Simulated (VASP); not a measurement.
# Ge (C2/m) in VASP: further runs

The runs below take Ge through single point, with PBEsol.

All numbers are computed with VASP 6.6.1; they aren't measurements. Logs are shortened: lines on timing, memory, paths and dates and some standing lists are left out, and cuts for length are marked.

## 1. The cell of the first run

Symmetry: C2/m, No. 12, monoclinic system. The conventional cell has a = 5.204 Å, b = 2.794 Å, c = 2.700 Å, α = 90.00°, β = 93.58°, γ = 90.00°. Within 3.6 Å of Ge (site symmetry 2/m) lie 8 Ge at 2.70 to 2.95 Å.

## 2. Single point, PBEsol (strain +0.0625 x Voigt [0, 0, 0, 1, 0, 0])

INCAR reads:

```
PREC = Accurate ; ENCUT = 520
EDIFF = 1E-6 ; ISMEAR = 0
SIGMA = 0.15 ; LREAL = F
LASPH = T ; NELM = 80
ALGO = Normal ; ISIF = 2
LWAVE = F ; LCHARG = T
GGA = PS ; LELF = T
LVHAR = T ; NBANDS = 13
```

KPOINTS reads:

```
Automatic mesh
0
Gamma
  20 20 18
```

POSCAR reads:

```
Ge
1.0
    1.3971490000     -2.6005160000     -0.0812661250
    1.3971490000      2.6005160000      0.0812661250
    0.0000000000      0.0843197188      2.6982310000
Ge
1
Direct
    0.5000000000      0.5000000000      0.0000000000
```

Potentials or basis: VASP PAW PBE potentials, release 64 (Ge_d).

Run with:

```sh
$ cat potpaw_PBE.64/Ge_d/POTCAR > POTCAR
$ mpirun -np 1 vasp_std > vasp.out
```

OUTCAR:

```text
PREC = Accurate
   ENCUT = 520
   EDIFF = 1E-6
   ISMEAR = 0
   LREAL = F
   LASPH = T
   NELM = 80
   ISIF = 2
   GGA = PS

 ion  position               nearest neighbor table
   1  0.500  0.500  0.000-

  LATTYP: Found a base centered monoclinic cell.
 ALAT       =     5.2035709467
 B/A-ratio  =     0.5369962337
 C/A-ratio  =     0.5187876175
 COS(beta)  =    -0.0624390244

  Lattice vectors:

 A1 = (  -1.3971490000,  -2.6005160000,  -0.0812661250)
 A2 = (   1.3971490000,  -2.6005160000,  -0.0812661250)
 A3 = (   0.0000000000,   0.0843197188,   2.6982310000)

Analysis of symmetry for initial positions (statically):
=====================================================================
 Subroutine PRICEL returns:
 Original cell was already a primitive cell.

 Routine SETGRP: Setting up the symmetry group for a
 base centered monoclinic supercell.

 Subroutine GETGRP returns: Found  4 space group operations
 (whereof  4 operations were pure point group operations)
 out of a pool of  4 trial point group operations.

The static configuration has the point symmetry C_2h.

Analysis of symmetry for dynamics (positions and initial velocities):
=====================================================================
 Subroutine PRICEL returns:
 Original cell was already a primitive cell.

 Routine SETGRP: Setting up the symmetry group for a
 base centered monoclinic supercell.

 Subroutine GETGRP returns: Found  4 space group operations
 (whereof  4 operations were pure point group operations)
 out of a pool of  4 trial point group operations.

The dynamic configuration has the point symmetry C_2h.

 Subroutine INISYM returns: Found  4 space group operations
 (whereof  4 operations are pure point group operations),
 and found     1 'primitive' translations

----------------------------------------------------------------------------------------

                                     Primitive cell

  volume of cell :      19.5879

  direct lattice vectors                    reciprocal lattice vectors
     1.397149000 -2.600516000 -0.081266125     0.357871637 -0.192457481  0.006014296
     1.397149000  2.600516000  0.081266125     0.357871637  0.192457481 -0.006014296
     0.000000000  0.084319719  2.698231000     0.000000000 -0.011592983  0.370975471

  length of vectors
     2.953186919  2.953186919  2.699548174     0.406384255  0.406384255  0.371156568

  position of ions in fractional coordinates (direct lattice)
     0.500000000  0.500000000  0.000000000

  ion indices of the primitive-cell ions
   primitive index   ion index
                 1           1

----------------------------------------------------------------------------------------

 KPOINTS: Automatic mesh

Automatic generation of k-mesh.
 Grid dimensions read from file:
 generate k-points for:   20   20   18

 Generating k-lattice:

  Cartesian coordinates                     Fractional coordinates (reciprocal lattice)
     0.017893582 -0.009622874  0.000300715     0.050000000  0.000000000  0.000000000
     0.017893582  0.009622874 -0.000300715     0.000000000  0.050000000  0.000000000
     0.000000000 -0.000644055  0.020609748     0.000000000  0.000000000  0.055555556

  Length of vectors
     0.020319213  0.020319213  0.020619809

  Shift w.r.t. Gamma in fractional coordinates (k-lattice)
     0.000000000  0.000000000  0.000000000

 Subroutine IBZKPT returns following result:
 ===========================================

 Found   1902 irreducible k-points:

 Following reciprocal coordinates:
            Coordinates               Weight
  0.000000  0.000000  0.000000      1.000000
  0.050000  0.000000  0.000000      4.000000
  0.100000 -0.000000  0.000000      4.000000
  0.150000  0.000000  0.000000      4.000000
  0.200000 -0.000000  0.000000      4.000000
  0.250000  0.000000  0.000000      4.000000
[... 16 lines left out ...]
 -0.400000  0.050000 -0.000000      4.000000
 -0.350000  0.050000 -0.000000      4.000000
 [... further k-points ...]
   k-points           NKPTS =   1902   k-points in BZ     NKDIM =   1902   number of bands    NBANDS=     13
   number of dos      NEDOS =    301   number of ions     NIONS =      1
   total plane-waves  NPLWV =  11520
   dimension x,y,z NGX =    24 NGY =   24 NGZ =   20
   dimension x,y,z NGXF=    48 NGYF=   48 NGZF=   40
   ions per type =               1
   NGX,Y,Z   is equivalent  to a cutoff of  13.51, 13.51, 12.32 a.u.
   NGXF,Y,Z  is equivalent  to a cutoff of  27.02, 27.02, 24.63 a.u.
 SYSTEM =  unknown system
   PREC   = accura    normal or accurate (medium, high low for compatibility)
   ISTART =      0    job   : 0-new  1-cont  2-samecut
   ICHARG =      2    charge: 1-file 2-atom 10-const
   ISPIN  =      1    spin polarized calculation?
   LNONCOLLINEAR =      F non collinear calculations
   LSORBIT =      F    spin-orbit coupling
   LASPH  =      T    aspherical Exc in radial PAW
   ENCUT  =  520.0 eV  38.22 Ry    6.18 a.u.   5.49  5.49  5.02*2*pi/ulx,y,z
   NELM   =     80;   NELMIN=  2; NELMDL= -5     # of ELM steps
   EDIFF  = 0.1E-05   stopping-criterion for ELM
   LREAL  =      F    real-space projection
   EDIFFG = 0.1E-04   stopping-criterion for IOM
   NSW    =      0    number of steps for IOM
   IBRION =     -1    ionic relax: 0-MD 1-quasi-New 2-CG
   NFREE  =      0    steps in history (QN), initial steepest desc. (CG)
   ISIF   =      2    stress and relaxation
   ISYM   =      2    0-nonsym 1-usesym 2-fastsym
   POTIM  = 0.5000    time-step for ionic-motion
   TEBEG  =    0.0;   TEEND  =   0.0 temperature during run
   PSTRESS=    0.0 pullay stress
   NELECT =      14.0000    total number of electrons
   NUPDOWN=      -1.0000    fix difference up-down
   EMIN   =  10.00;   EMAX   =-10.00  energy-range for DOS
   EFERMI =   0.00;   METHOD = LEGACY
   ISMEAR =     0;   SIGMA  =   0.15  broadening in eV -4-tet -1-fermi 0-gaus
   EFERMI_NEDOS =   21; number of points for ismear=-14 and -15
   IALGO  =     38    algorithm
   IMIX   =      4    mixing-type and parameters
     AMIX     =   0.40;   BMIX     =  1.00
     AMIX_MAG =   1.60;   BMIX_MAG =  1.00
  volume/ion in A,a.u.               =      19.59       132.19
  Fermi-wavevector in a.u.,A,eV,Ry     =   1.463710  2.766012 29.149776  2.142448
  Thomas-Fermi vector in A             =   2.579773
   LORBIT       =      0    0 simple, 1 ext, 2 COOP (PROOUT), +10 PAW based schemes
   GGA     = PS    functional components
   LHFCALC =     F    Hartree Fock is set to
   AEXX    =    0.0000 exact exchange contribution
   IVDW    =     0    specifies the selected vdW correction
   LEPSILON=     F    determine dielectric tensor
   LRPA    =     F    only Hartree local field effects (RPA)
 non-spin polarized calculation
 Gauss-broadening in eV      SIGMA  =   0.15
  energy-cutoff  :      520.00
  volume of cell :       19.59
 maximum number of plane-waves:       540
 NGX is ok and might be reduce to    24

 number of electron      13.9999996 magnetization

 Free energy of the ion-electron system (eV)
  ---------------------------------------------------
  ext. energy  EPLUGINS =         0.00000000
  ---------------------------------------------------
  free energy    TOTEN  =        -4.72796219 eV

  energy without entropy =       -4.72345791  energy(sigma->0) =       -4.72571005

 E-fermi :   6.0996     XC(G=0): -11.1938

 val. band max:        6.0955683040   @ k =   0.2500  -0.2500   0.0556
 cond. band min:       6.1018486268   @ k =  -0.4500   0.2000  -0.0000
 fundamental gap:      0.0062803228
 Fermi energy:         6.0995656614

 k-point     1 :       0.0000    0.0000    0.0000
  band No.  band energies     occupation
      1     -18.5741      2.00000
      2     -18.5113      2.00000
      3     -18.4603      2.00000
      4     -18.3612      2.00000
      5     -18.3419      2.00000
      6      -6.7886      2.00000
      7      12.7184      0.00000
      8      13.3125      0.00000
      9      14.7289      0.00000
     10      16.3167      0.00000
     11      18.6037      0.00000
     12      20.9369      0.00000
     13      21.0892      0.00000

 k-point     2 :       0.0500    0.0000    0.0000
  band No.  band energies     occupation
      1     -18.5722      2.00000
      2     -18.5086      2.00000
      3     -18.4607      2.00000
      4     -18.3616      2.00000
      5     -18.3432      2.00000
      6      -6.7278      2.00000
      7      12.7278      0.00000
      8      13.1049      0.00000
      9      14.1035      0.00000
     10      16.5295      0.00000
     11      18.6913      0.00000
     12      19.9305      0.00000
     13      21.3827      0.00000

 k-point     3 :       0.1000   -0.0000    0.0000
  band No.  band energies     occupation
      1     -18.5671      2.00000
      2     -18.5011      2.00000
      3     -18.4614      2.00000
      4     -18.3627      2.00000
      5     -18.3467      2.00000
      6      -6.5456      2.00000
      7      12.1406      0.00000
      8      12.9113      0.00000
      9      13.1195      0.00000
     10      16.7874      0.00000
     11      18.1283      0.00000
     12      20.0450      0.00000
     13      22.4725      0.00000
[... 305 lines left out ...]
 k-point    23 :      -0.4000    0.0500   -0.0000
  band No.  band energies     occupation
      1     -18.5440      2.00000
      2     -18.4728      2.00000
      3     -18.3925      2.00000
      4     -18.3855      2.00000
      5     -18.3678      2.00000
      6      -3.4487      2.00000
      7       3.3606      2.00000
      8       9.1528      0.00000
      9      14.8202      0.00000
     10      15.6154      0.00000
     11      20.2424      0.00000
     12      24.3663      0.00000
     13      25.9444      0.00000

 k-point    24 :      -0.3500    0.0500   -0.0000
  band No.  band energies     occupation
      1     -18.5431      2.00000
      2     -18.4778      2.00000
      3     -18.4058      2.00000
      4     -18.3832      2.00000
      5     -18.3656      2.00000
      6      -4.2515      2.00000
      7       4.8622      2.00000
      8       9.4488      0.00000
      9      14.9827      0.00000
     10      15.2894      0.00000
     11      19.4758      0.00000
     12      25.4955      0.00000
     13      26.8849      0.00000

 [... further k-points ...]

------------------------ aborting loop because EDIFF is reached ----------------------------------------

  FORCE on cell =-STRESS in cart. coord.  units (eV):
  Direction    XX          YY          ZZ          XY          YZ          ZX
  --------------------------------------------------------------------------------------
  -------------------------------------------------------------------------------------
  Total       -0.4219516     -0.5923784     -0.4953807      0.0000000     -0.2519492      0.0000000
  in kB      -34.5132786    -48.4532314    -40.5193670      0.0000000    -20.6080283      0.0000000
  external PRESSURE =     -41.1619590 kB  Pullay stress =       0.0000000 kB

 VOLUME and BASIS-vectors are now :
 -----------------------------------------------------------------------------
  energy-cutoff  :      520.00
  volume of cell :       19.59
      direct lattice vectors                 reciprocal lattice vectors
     1.397149000 -2.600516000 -0.081266125     0.357871637 -0.192457481  0.006014296
     1.397149000  2.600516000  0.081266125     0.357871637  0.192457481 -0.006014296
     0.000000000  0.084319719  2.698231000     0.000000000 -0.011592983  0.370975471

 POSITION                                       TOTAL-FORCE (eV/Angst)
 -----------------------------------------------------------------------------------
      1.39715      0.00000      0.00000        -0.000000     -0.000000      0.000000
 -----------------------------------------------------------------------------------
    total drift:                               -0.000000     -0.000000     -0.000000

  FREE ENERGIE OF THE ION-ELECTRON SYSTEM (eV)
  ---------------------------------------------------
  free  energy   TOTEN  =        -4.7279621906 eV

  energy  without entropy=       -4.7234579110  energy(sigma->0) =       -4.72571005
```

Wall time 93 s (1 thread of Intel Xeon 6975P-C (Granite Rapids), shared host); peak memory 0.51 GiB.

What came out:

```yaml
Free_energy: -4.7280 eV
Pressure: -4.1 GPa
Band_gap_on_the_k_mesh: zero (bands 7 and 8 overlap by 9.58 eV)
```

Caveat: the cell differs from its parent crystal (strain +0.0625 x Voigt [0, 0, 0, 1, 0, 0]); the cell stands under tension; the PAW data sets were made with another functional, which shifts forces and pressure a little.

## 3. Single point, PBEsol (strain +0.0375 x Voigt [0, 0, 0, 1, 0, 0])

INCAR reads:

```
PREC = Accurate ; ENCUT = 520
EDIFF = 1E-6 ; ISMEAR = 0
SIGMA = 0.15 ; LREAL = False
LASPH = True ; NELM = 100
ALGO = Normal ; ISIF = 2
LWAVE = False ; LCHARG = False
GGA = PS ; NBANDS = 13
```

KPOINTS is that of step 2.

POSCAR reads:

```
Ge
1.0
    1.3971490000     -2.6005160000     -0.0487596750
    1.3971490000      2.6005160000      0.0487596750
    0.0000000000      0.0505918312      2.6982310000
Ge
1
Direct
    0.5000000000      0.5000000000      0.0000000000
```

Potentials or basis: VASP PAW PBE potentials, release 64 (Ge_d).

Run with:

```sh
$ cat potpaw_PBE.64/Ge_d/POTCAR > POTCAR
$ mpirun -np 1 vasp_std > vasp.out
```

It took 87 s on 1 thread of Intel Xeon 6975P-C (Granite Rapids), shared host; peak memory 0.51 GiB.

It converged, with:

```
Free energy            : -4.7326 eV
Pressure               : -4.2 GPa
Band gap on the k mesh : zero (bands 7 and 8 overlap by 9.63 eV)
```

Stress tensor (GPa, compression positive):
```
-3.40  0.00  0.00
 0.00 -4.92 -1.18
 0.00 -1.18 -4.20
```

Levels at points of the mesh, in eV from the Fermi level:
```csv
k point,band 3,band 4,band 5,band 6,band 7,band 8,band 9,band 10,band 11,band 12
"(0.00, 0.00, 0.00)",-24.56,-24.46,-24.45,-12.89,6.62,7.15,8.62,10.18,12.47,14.82
"(0.50, 0.00, 0.00)",-24.50,-24.47,-24.47,-7.82,-5.32,3.43,7.45,10.49,16.27,16.43
"(0.50, 0.50, 0.00)",-24.50,-24.48,-24.45,-8.68,-5.53,5.19,9.12,9.76,15.28,16.22
"(0.00, 0.00, 0.50)",-24.53,-24.51,-24.48,-9.10,-5.72,9.87,11.43,15.78,16.13,17.44
"(0.50, 0.00, 0.50)",-24.55,-24.47,-24.38,-3.67,-2.28,-1.59,3.60,6.26,11.43,13.27
"(0.50, 0.50, 0.50)",-24.52,-24.47,-24.39,-4.65,-2.65,-2.01,3.24,8.08,13.43,14.78
```

Caveat: the cell differs from its parent crystal (strain +0.0375 x Voigt [0, 0, 0, 1, 0, 0]); the cell stands under tension; the PAW data sets were made with another functional, which shifts forces and pressure a little.
